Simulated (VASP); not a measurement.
# NaB4 (Immm) in VASP: single point with PBE

Aim: the single point of NaB4 with PBE.

Everything below comes from runs of VASP 6.6.1. Logs are shortened: lines on timing, memory, paths and dates and some standing lists are left out, and cuts for length are marked.

### 1 The cell of the first run

It takes space group Immm (No. 71, orthorhombic). The conventional cell has a = 3.598 Å, b = 6.092 Å, c = 8.161 Å, α = 90.00°, β = 90.00°, γ = 90.00°. Na (site symmetry mmm) has 2 Na at 1.80 Å within 2.4 Å. Within 2.4 Å of Na (site symmetry mmm) lie 2 Na at 1.80 Å. B (site symmetry 2mm) has 4 B at 1.73 to 1.87 Å within 2.3 Å. B (site symmetry -1) has 4 B at 1.80 to 1.84 Å within 2.4 Å. Within 2.4 Å of B (site symmetry mm2) lie 6 B at 1.79 to 1.84 Å.

The cell was generated, and may not be a known phase.

### 2 Single point, PBE

Contents of INCAR:

```
  PREC = Accurate
  ENCUT = 500
  EDIFF = 1E-6
  ISMEAR = 0
  SIGMA = 0.2
  LREAL = F
  LASPH = T
  NELM = 120
  ALGO = Normal
  ISIF = 2
  LWAVE = F
  LCHARG = T
  GGA = PE
  LELF = T
  LVHAR = T
  NBANDS = 30
  GGA_COMPAT = F
```

Contents of KPOINTS:

```
regular mesh
0
Gamma
  4 4 4
```

Contents of POSCAR:

```
NaB4
1.0
   -1.7988369580      3.0459835846      4.0803479510
    1.7988369580     -3.0459835846      4.0803479510
    1.7988369580      3.0459835846     -4.0803479510
Na B
2 8
Direct
    0.0000000000      0.0000000000      0.0000000000
    0.0000000000      0.5000000000      0.5000000000
    0.5000000000      0.7592152399      0.2592152399
    0.5000000000      0.2407847601      0.7407847601
    0.5000000000      0.0000000000      0.0000000000
    0.5000000000      0.5000000000      0.5000000000
    0.0000000000      0.0000000000      0.5000000000
    0.0000000000      0.5000000000      0.0000000000
    0.3131437961      0.3131437961      0.0000000000
    0.6868562039      0.6868562039      0.0000000000
```

Potentials or basis: VASP PAW PBE potentials, release 64 (Na_pv, B).

Started as:

```console
$ cat potpaw_PBE.64/Na_pv/POTCAR potpaw_PBE.64/B/POTCAR > POTCAR
$ mpirun -np 1 vasp_std > vasp.out
```

OUTCAR:

```text
PREC = Accurate
   ENCUT = 500
   EDIFF = 1E-6
   ISMEAR = 0
   LREAL = F
   LASPH = T
   NELM = 120
   ISIF = 2
   GGA = PE

 ion  position               nearest neighbor table
   1  0.000  0.000  0.000-   2 1.80   2 1.80
   2  0.000  0.500  0.500-   1 1.80   1 1.80
   3  0.500  0.759  0.259-   4 1.73   9 1.79  10 1.79   4 1.87
   4  0.500  0.241  0.741-   3 1.73   9 1.79  10 1.79   3 1.87
   5  0.500  0.000  0.000-   6 1.80   6 1.80  10 1.84   9 1.84
   6  0.500  0.500  0.500-   5 1.80   5 1.80   9 1.84  10 1.84
   7  0.000  0.000  0.500-   8 1.80   8 1.80  10 1.84   9 1.84
   8  0.000  0.500  0.000-   7 1.80   7 1.80  10 1.84   9 1.84
   9  0.313  0.313  0.000-   3 1.79   4 1.79   5 1.84   8 1.84   7 1.84   6 1.84
  10  0.687  0.687  0.000-   3 1.79   4 1.79   5 1.84   7 1.84   8 1.84   6 1.84

  LATTYP: Found a body centered orthorhombic cell.
 ALAT       =     3.5976739160
 B/A-ratio  =     1.6933072067
 C/A-ratio  =     2.2683256161

  Lattice vectors:

 A1 = (  -1.7988369580,   3.0459835846,   4.0803479510)
 A2 = (   1.7988369580,  -3.0459835846,   4.0803479510)
 A3 = (   1.7988369580,   3.0459835846,  -4.0803479510)

Analysis of symmetry for initial positions (statically):
=====================================================================
 Subroutine PRICEL returns:
 Original cell was already a primitive cell.

 Routine SETGRP: Setting up the symmetry group for a
 body centered orthorhombic supercell.

 Subroutine GETGRP returns: Found  8 space group operations
 (whereof  8 operations were pure point group operations)
 out of a pool of  8 trial point group operations.

The static configuration has the point symmetry D_2h.

Analysis of symmetry for dynamics (positions and initial velocities):
=====================================================================
 Subroutine PRICEL returns:
 Original cell was already a primitive cell.

 Routine SETGRP: Setting up the symmetry group for a
 body centered orthorhombic supercell.

 Subroutine GETGRP returns: Found  8 space group operations
 (whereof  8 operations were pure point group operations)
 out of a pool of  8 trial point group operations.

The dynamic configuration has the point symmetry D_2h.

 Subroutine INISYM returns: Found  8 space group operations
 (whereof  8 operations are pure point group operations),
 and found     1 'primitive' translations

----------------------------------------------------------------------------------------

                                     Primitive cell

  volume of cell :      89.4286

  direct lattice vectors                    reciprocal lattice vectors
    -1.798836958  3.045983585  4.080347951     0.000000000  0.164150589  0.122538569
     1.798836958 -3.045983585  4.080347951     0.277957376  0.000000000  0.122538569
     1.798836958  3.045983585 -4.080347951     0.277957376  0.164150589  0.000000000

  length of vectors
     5.400284233  5.400284233  5.400284233     0.204844128  0.303769656  0.322809105

  position of ions in fractional coordinates (direct lattice)
     0.000000000  0.000000000  0.000000000
     0.000000000  0.500000000  0.500000000
     0.500000000  0.759215240  0.259215240
     0.500000000  0.240784760  0.740784760
     0.500000000  1.000000000  0.000000000
     0.500000000  0.500000000  0.500000000
     0.000000000  0.000000000  0.500000000
     1.000000000  0.500000000  0.000000000
     0.313143796  0.313143796  0.000000000
     0.686856204  0.686856204  0.000000000

  ion indices of the primitive-cell ions
   primitive index   ion index
                 1           1
                 2           2
                 3           3
                 4           4
                 5           5
                 6           6
                 7           7
                 8           8
                 9           9
                10          10

----------------------------------------------------------------------------------------

 KPOINTS: regular mesh

Automatic generation of k-mesh.
 Grid dimensions read from file:
 generate k-points for:    4    4    4

 Generating k-lattice:

  Cartesian coordinates                     Fractional coordinates (reciprocal lattice)
     0.000000000  0.041037647  0.030634642     0.250000000 -0.000000000  0.000000000
     0.069489344  0.000000000  0.030634642    -0.000000000  0.250000000  0.000000000
     0.069489344  0.041037647  0.000000000     0.000000000  0.000000000  0.250000000

  Length of vectors
     0.051211032  0.075942414  0.080702276

  Shift w.r.t. Gamma in fractional coordinates (k-lattice)
     0.000000000  0.000000000  0.000000000

 Subroutine IBZKPT returns following result:
 ===========================================

 Found     18 irreducible k-points:

 Following reciprocal coordinates:
            Coordinates               Weight
  0.000000  0.000000  0.000000      1.000000
  0.250000 -0.000000  0.000000      4.000000
  0.500000 -0.000000  0.000000      2.000000
 -0.000000  0.250000  0.000000      4.000000
  0.250000  0.250000  0.000000      8.000000
  0.500000  0.250000  0.000000      8.000000
[... 10 lines left out ...]
 -0.250000 -0.250000  0.250000      2.000000
  0.500000  0.500000  0.500000      1.000000
   k-points           NKPTS =     18   k-points in BZ     NKDIM =     18   number of bands    NBANDS=     30
   number of dos      NEDOS =    301   number of ions     NIONS =     10
   total plane-waves  NPLWV =  64000
   dimension x,y,z NGX =    40 NGY =   40 NGZ =   40
   dimension x,y,z NGXF=    80 NGYF=   80 NGZF=   80
   ions per type =               2   8
   NGX,Y,Z   is equivalent  to a cutoff of  12.31, 12.31, 12.31 a.u.
   NGXF,Y,Z  is equivalent  to a cutoff of  24.63, 24.63, 24.63 a.u.
 SYSTEM =  unknown system
   PREC   = accura    normal or accurate (medium, high low for compatibility)
   ISTART =      0    job   : 0-new  1-cont  2-samecut
   ICHARG =      2    charge: 1-file 2-atom 10-const
   ISPIN  =      1    spin polarized calculation?
   LNONCOLLINEAR =      F non collinear calculations
   LSORBIT =      F    spin-orbit coupling
   LASPH  =      T    aspherical Exc in radial PAW
   ENCUT  =  500.0 eV  36.75 Ry    6.06 a.u.   9.85  9.85  9.85*2*pi/ulx,y,z
   NELM   =    120;   NELMIN=  2; NELMDL= -5     # of ELM steps
   EDIFF  = 0.1E-05   stopping-criterion for ELM
   LREAL  =      F    real-space projection
   EDIFFG = 0.1E-04   stopping-criterion for IOM
   NSW    =      0    number of steps for IOM
   IBRION =     -1    ionic relax: 0-MD 1-quasi-New 2-CG
   NFREE  =      0    steps in history (QN), initial steepest desc. (CG)
   ISIF   =      2    stress and relaxation
   ISYM   =      2    0-nonsym 1-usesym 2-fastsym
   POTIM  = 0.5000    time-step for ionic-motion
   TEBEG  =    0.0;   TEEND  =   0.0 temperature during run
   PSTRESS=    0.0 pullay stress
   NELECT =      38.0000    total number of electrons
   NUPDOWN=      -1.0000    fix difference up-down
   EMIN   =  10.00;   EMAX   =-10.00  energy-range for DOS
   EFERMI =   0.00;   METHOD = LEGACY
   ISMEAR =     0;   SIGMA  =   0.20  broadening in eV -4-tet -1-fermi 0-gaus
   EFERMI_NEDOS =   21; number of points for ismear=-14 and -15
   IALGO  =     38    algorithm
   IMIX   =      4    mixing-type and parameters
     AMIX     =   0.40;   BMIX     =  1.00
     AMIX_MAG =   1.60;   BMIX_MAG =  1.00
  volume/ion in A,a.u.               =       8.94        60.35
  Fermi-wavevector in a.u.,A,eV,Ry     =   1.230771  2.325820 20.610061  1.514797
  Thomas-Fermi vector in A             =   2.365606
   LORBIT       =      0    0 simple, 1 ext, 2 COOP (PROOUT), +10 PAW based schemes
   GGA     = PE    functional components
   LHFCALC =     F    Hartree Fock is set to
   AEXX    =    0.0000 exact exchange contribution
   IVDW    =     0    specifies the selected vdW correction
   LEPSILON=     F    determine dielectric tensor
   LRPA    =     F    only Hartree local field effects (RPA)
 non-spin polarized calculation
 Gauss-broadening in eV      SIGMA  =   0.20
  energy-cutoff  :      500.00
  volume of cell :       89.43
 maximum number of plane-waves:      2284
   NGX = 19   NGY = 19   NGZ = 19

 number of electron      38.0000019 magnetization

 Free energy of the ion-electron system (eV)
  ---------------------------------------------------
  ext. energy  EPLUGINS =         0.00000000
  ---------------------------------------------------
  free energy    TOTEN  =       -46.93662711 eV

  energy without entropy =      -46.89207354  energy(sigma->0) =      -46.91435032

 E-fermi :   5.8347     XC(G=0): -11.0156

 val. band max:        5.7835276419   @ k =   0.5000   0.5000   0.2500
 cond. band min:       5.8474218475   @ k =   0.2500   0.2500   0.2500
 fundamental gap:      0.0638942056
 Fermi energy:         5.8346725108

 k-point     1 :       0.0000    0.0000    0.0000
  band No.  band energies     occupation
      1     -23.8311      2.00000
      2     -21.4999      2.00000
      3     -21.4876      2.00000
      4     -20.6314      2.00000
      5     -20.6042      2.00000
      6     -19.3677      2.00000
[... 22 lines left out ...]
     29      13.1251      0.00000
     30      13.2849      0.00000

 k-point     2 :       0.2500   -0.0000    0.0000
  band No.  band energies     occupation
      1     -23.8310      2.00000
      2     -21.5004      2.00000
      3     -21.4883      2.00000
      4     -20.6313      2.00000
      5     -20.6040      2.00000
      6     -19.3677      2.00000
[... 22 lines left out ...]
     29      13.0016      0.00000
     30      13.7580      0.00000

 k-point     3 :       0.5000   -0.0000    0.0000
  band No.  band energies     occupation
      1     -23.8310      2.00000
      2     -21.5009      2.00000
      3     -21.4889      2.00000
      4     -20.6312      2.00000
      5     -20.6038      2.00000
      6     -19.3677      2.00000
[... 484 lines left out ...]
     29      12.8020      0.00000
     30      14.2631      0.00000

 k-point    18 :       0.5000    0.5000    0.5000
  band No.  band energies     occupation
      1     -23.8310      2.00000
      2     -21.5012      2.00000
      3     -21.4906      2.00000
      4     -20.6309      2.00000
      5     -20.6033      2.00000
      6     -19.3677      2.00000
[... 22 lines left out ...]
     29      12.0888      0.00000
     30      13.8762      0.00000

------------------------ aborting loop because EDIFF is reached ----------------------------------------

  FORCE on cell =-STRESS in cart. coord.  units (eV):
  Direction    XX          YY          ZZ          XY          YZ          ZX
  --------------------------------------------------------------------------------------
  -------------------------------------------------------------------------------------
  Total        1.0024682      0.0265298      0.1154033      0.0000000      0.0000000      0.0000000
  in kB       17.9599291      0.4753000      2.0675322      0.0000000      0.0000000      0.0000000
  external PRESSURE =       6.8342538 kB  Pullay stress =       0.0000000 kB

 VOLUME and BASIS-vectors are now :
 -----------------------------------------------------------------------------
  energy-cutoff  :      500.00
  volume of cell :       89.43
      direct lattice vectors                 reciprocal lattice vectors
    -1.798836958  3.045983585  4.080347951     0.000000000  0.164150589  0.122538569
     1.798836958 -3.045983585  4.080347951     0.277957376  0.000000000  0.122538569
     1.798836958  3.045983585 -4.080347951     0.277957376  0.164150589  0.000000000

 POSITION                                       TOTAL-FORCE (eV/Angst)
 -----------------------------------------------------------------------------------
      0.00000      0.00000      0.00000         0.000000      0.000000      0.000000
      1.79884      0.00000      0.00000         0.000000      0.000000     -0.000000
      0.93257      0.00000      4.08035         0.003705      0.000000      0.000000
      0.86627      3.04598      0.00000        -0.003705      0.000000      0.000000
     -0.89942      1.52299      2.04017         0.000000      0.000000      0.000000
      0.89942      1.52299      2.04017         0.000000      0.000000     -0.000000
      0.89942      1.52299     -2.04017         0.000000      0.000000      0.000000
      0.89942     -1.52299      2.04017         0.000000      0.000000      0.000000
      0.00000      0.00000      2.55547         0.000000      0.000000     -0.032965
      0.00000      0.00000      5.60522         0.000000     -0.000000      0.032965
 -----------------------------------------------------------------------------------
    total drift:                               -0.000000     -0.000000      0.000000

  FREE ENERGIE OF THE ION-ELECTRON SYSTEM (eV)
  ---------------------------------------------------
  free  energy   TOTEN  =       -46.9366271087 eV

  energy  without entropy=      -46.8920735375  energy(sigma->0) =      -46.91435032
```

It took 92 s on 1 thread of Intel Xeon 8259CL, shared host; peak memory 0.24 GiB.

Results:

```yaml
Free_energy: -46.9366 eV
Pressure: 0.7 GPa
Largest_force: 0.033 eV/Å
Band_gap_on_the_k_mesh: zero (bands 19 and 20 overlap by 1.95 eV)
```

Forces in eV/Å, atoms in the order of the input:
```
Na   0.000  0.000  0.000
Na   0.000  0.000  0.000
B    0.004  0.000  0.000
B   -0.004  0.000  0.000
B    0.000  0.000  0.000
B    0.000  0.000  0.000
B    0.000  0.000  0.000
B    0.000  0.000  0.000
B    0.000  0.000 -0.033
B    0.000  0.000  0.033
```

Levels at points of the mesh, in eV from the Fermi level:
```csv
k point,band 15,band 16,band 17,band 18,band 19,band 20,band 21,band 22,band 23,band 24
"(0.00, 0.00, 0.00)",-4.41,-3.56,-3.39,-1.37,0.76,1.07,1.45,2.05,2.95,3.12
"(0.50, 0.00, 0.00)",-3.59,-3.31,-3.25,-2.92,-1.75,1.75,2.18,2.51,3.63,3.94
"(0.00, 0.50, 0.00)",-4.11,-2.78,-2.38,-2.06,0.49,0.80,1.26,2.65,3.24,3.39
"(0.50, 0.50, 0.00)",-3.08,-2.98,-2.08,-1.86,-1.85,-0.74,1.92,2.58,2.65,3.37
"(0.50, 0.50, 0.50)",-3.90,-2.87,-2.59,-1.51,-1.36,-1.19,2.46,2.51,2.82,3.36
```

Caveat: the k points lie up to 0.48 Å⁻¹ apart, too coarse for converged energies and pressures of a metal; atoms lie so close that the PAW spheres overlap strongly, which falsifies energies and pressures.

The gap in the log of VASP goes by the Fermi energy; the results here count the filled bands.